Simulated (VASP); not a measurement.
A run of VASP 6.6.1 is set up as follows.

POSCAR

```
H
1.0
   12.0000000000      0.0000000000      0.0000000000
    0.0000000000     12.3000000000      0.0000000000
    0.0000000000      0.0000000000     12.6000000000
H
2
Direct
    0.5000000000      0.5000000000      0.4705755676
    0.5000000000      0.5000000000      0.5294244324
```

File INCAR.step1:

```
PREC = Accurate
ENCUT = 440
EDIFF = 1E-5
ISMEAR = -1
SIGMA = 0.01
LREAL = F
LASPH = T
NELM = 120
ALGO = Normal
ISIF = 2
LWAVE = T
LCHARG = F
NBANDS = 8
GGA = PE
GGA_COMPAT = F
NELMDL = -8
```

File INCAR.step2:

```
PREC = Accurate
ENCUT = 440
EDIFF = 1E-6
ISMEAR = -1
SIGMA = 0.01
LREAL = F
LASPH = T
NELM = 120
ALGO = Normal
ISIF = 2
LWAVE = F
LCHARG = F
METAGGA = R2SCAN
LHFCALC = T
AEXX = 0.5
LMIXTAU = T
PRECFOCK = Normal
NBANDS = 8
ISTART = 1
GGA_COMPAT = F
```

File KPOINTS:

```
Automatic mesh
0
Gamma
  1 1 1
```

Potentials or basis: VASP PAW PBE potentials, release 64 (H).

The run is started by

```console
$ cat potpaw_PBE.64/H/POTCAR > POTCAR
$ cp INCAR.step1 INCAR
$ mpirun -np 1 vasp_gam > vasp.out
$ cp INCAR.step2 INCAR
$ mpirun -np 1 vasp_gam > vasp.out
```

Task: What does it give for the gap between the frontier levels?

Result: 13.76 eV.

Task: Predict the largest force.

Result: 0.173 eV/Å.

Forces in eV/Å, atoms in the order of the input:
```
H    0.000  0.000  0.173
H    0.000  0.000 -0.173
```

Caveat: the PAW data sets were made with another functional, which shifts forces and pressure a little.

Cost: the r2SCAN50 single point behind this (2 atoms in its input) took 3.1 min (wall time) on one MPI rank of Intel Xeon 8481C. The host was shared with other jobs, which can slow a run.
